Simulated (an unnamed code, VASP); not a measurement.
## One calculation of LiCl, two programs

```
Li Cl
1.0
     0.00000    2.57461    2.57461
     2.57461    0.00000    2.57461
     2.57461    2.57461    0.00000
Li Cl
1 1
Direct
  0.00000 0.00000 0.00000
  0.50000 0.50000 0.50000
```

Alike in both runs: task single point; functional PBE; k mesh 8 × 8 × 8; occupations gaussian, width 0.02 eV; no spin polarisation.

```csv
,VASP,unnamed code
version,VASP 6.6.1,unnamed code
potentials or method,"VASP PAW PBE potentials, release 64 (Li_sv, Cl)","scalar-relativistic, plane waves, PAW"
plane-wave cutoff (eV),520,420
valence electrons in the cell,10,10
```

The unnamed code gave:

- gap on the k mesh at the Fermi level (eV): 6.26
- least direct gap on the mesh (eV): 6.26

Q: What did VASP give for the same quantities?

A: gap on the k mesh at the Fermi level (eV): 6.27; least direct gap on the mesh (eV): 6.27.

Noted on VASP's run: the cutoff is under 1.25 times that of the potentials, so the pressure is a little rough.

Run times:

|  | VASP | unnamed code |
| --- | --- | --- |
| wall time | not given | 8.7 s |
| run on | 1 core | 1 thread |
| processor | AMD EPYC 9R45 (Zen 5) | Arm Neoverse V1 |
| launch command | `mpirun -np 1 vasp_std > vasp.out` | `dft run input.yaml --threads 1 --pin off --max-ram 2560MiB --backend cpu --events-out ev --progress --plain --runs-dir out` |

Each time is that of a single run on a shared host, so it is rough. A run may also have computed things that aren't shown. The unnamed code was a development build.
